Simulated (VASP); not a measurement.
Here is a VASP 6.6.1 calculation.

Contents of INCAR:

```
SYSTEM = Cd3S2
ALGO     = Normal         ! electronic algorithm
EDIFF    = 1E-6           ! SCF threshold, eV
ENCUT    = 500            ! plane-wave cutoff, eV
GGA      = PE             ! functional
GGA_COMPAT= .FALSE.      
ISIF     = 2              ! what is computed and relaxed
ISMEAR   = 0              ! smearing method
LASPH    = .TRUE.         ! aspherical terms in the spheres
LCHARG   = .FALSE.        ! write CHGCAR
LREAL    = .FALSE.        ! projectors in reciprocal space
LWAVE    = .FALSE.        ! write WAVECAR
NBANDS   = 32             ! bands
NELM     = 120            ! most SCF steps
PREC     = Accurate       ! precision mode
SIGMA    = 0.1            ! smearing width, eV
```

Contents of KPOINTS:

```
k-points
0
G
  4 4 4
  0 0 0
```

File POSCAR:

```
Cd3S2
1.0
    5.1726026100      0.0000000000      0.0000000000
    0.0000000000      5.1726026100      0.0000000000
    0.0000000000      0.0000000000      5.1726026100
Cd S
3 2
Direct
    0.0000000000      0.5000000000      0.5000000000
    0.5000000000      0.0000000000      0.5000000000
    0.5000000000      0.5000000000      0.0000000000
    0.0000000000      0.0000000000      0.0000000000
    0.5000000000      0.5000000000      0.5000000000
```

Potentials or basis: VASP PAW PBE potentials, release 64 (Cd, S).

Launch:

```sh
$ cat potpaw_PBE.64/Cd/POTCAR potpaw_PBE.64/S/POTCAR > POTCAR
$ mpirun -np 1 vasp_std > vasp.out
```

Question: Estimate the band gap on the k mesh.

Answer: Zero (bands 24 and 25 overlap by 3.11 eV).

Question: Estimate the pressure.

Answer: -0.5 GPa.

Cost: the PBE single point behind this (5 atoms in its input) took 32 s (wall time) on one MPI rank of Intel Xeon 8481C. The host was shared, so the time is rough.
